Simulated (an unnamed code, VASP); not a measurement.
# SiC: VASP beside the unnamed code

```
CELL_PARAMETERS angstrom
3.12804 0.00000 0.00000
-1.56402 2.70896 0.00000
0.00000 0.00000 18.20000
ATOMIC_POSITIONS crystal
Si 0.66667 0.33333 0.58848
C 0.00000 0.00000 0.58928
```

Alike in both runs: task single point; functional r2SCAN; dispersion rVV10; k mesh 12 × 12 × 1; occupations gaussian, width 0.04 eV; no spin polarisation.

|  | VASP | unnamed code |
| --- | --- | --- |
| version | VASP 6.6.1 | unnamed code |
| potentials or method | VASP PAW PBE potentials, release 64 (Si, C), cutoff 580 eV | scalar-relativistic, plane waves, PAW |
| valence electrons in the cell | 8 | 8 |

VASP gave:

| Item | Value |
| --- | --- |
| gap on the k mesh at the Fermi level (eV) | 2.72 |
| least direct gap on the mesh (eV) | 2.72 |
| rms of the force components (eV/Å) | 0.054 |

**Question.** What did the unnamed code give for the same quantities?

**Answer.** gap on the k mesh at the Fermi level (eV): 2.74; least direct gap on the mesh (eV): 2.74; rms of the force components (eV/Å): 0.054.

VASP's potentials were made for PBE, not for r2SCAN. Atom by atom the forces differ by 0.001 eV/Å (rms over components).

How long it took:

- unnamed code: 13 s of wall time on 2 threads of an AMD EPYC 7R43 (Zen 3), started by `dft run input.yaml --threads 2 --pin off --max-ram 5120MiB --backend cpu --events-out ev --progress --plain --runs-dir out`.

Each run was timed once on a shared host, so it is rough. A run may also have computed things that aren't shown. The unnamed code was a development build.
